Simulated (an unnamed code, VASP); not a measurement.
# K in VASP and in the unnamed code

```xyz
6
Lattice="4.7095 0.0000 0.0000 -2.3547 4.0785 0.0000 0.0000 0.0000 23.0781" Properties=species:S:1:pos:R:3 pbc="T T T"
K     0.0000    0.0000    0.0000
K     0.0000    2.7190    3.8463
K     2.3547    1.3595    7.6927
K     0.0000    0.0000   11.5390
K     2.3547    1.3595   15.3854
K     0.0000    2.7190   19.2317
```

Alike in both runs: functional PBE; k mesh 12 × 12 × 2; occupations gaussian, width 0.1 eV; no spin polarisation.

The unnamed code relaxed the structure, and its values are those at the end. VASP's run is a single point on that final structure, the one shown.

|  | VASP | unnamed code |
| --- | --- | --- |
| version | VASP 6.6.1 | unnamed code |
| potentials or method | VASP PAW PBE potentials, release 64 (K_sv) | scalar-relativistic, plane waves, PAW |
| plane-wave cutoff (eV) | 520 | 420 |
| valence electrons in the cell | 54 | 54 |

```csv
,VASP,unnamed code,unnamed code less VASP
gap on the k mesh at the Fermi level (eV),none,none,-
pressure (GPa),0.0,0.0,+0.01
```

A gap of «none» marks a metal or a gap that the smearing closes.

How long it took:

|  | VASP | unnamed code |
| --- | --- | --- |
| wall time | not given | 134 s |
| run on | 1 core | 1 thread |
| processor | Intel Xeon 8259CL | Arm Neoverse N1 |
| launch command | `mpirun -np 1 vasp_std > vasp.out` | `dft run input.yaml --threads 1 --pin off --max-ram 2560MiB --backend cpu --events-out ev --progress --plain --runs-dir out` |

Each time is that of a single run on a host shared with other jobs, which can slow it. The unnamed code's time covers its whole relaxation, of 2 steps. The unnamed code was a development build.
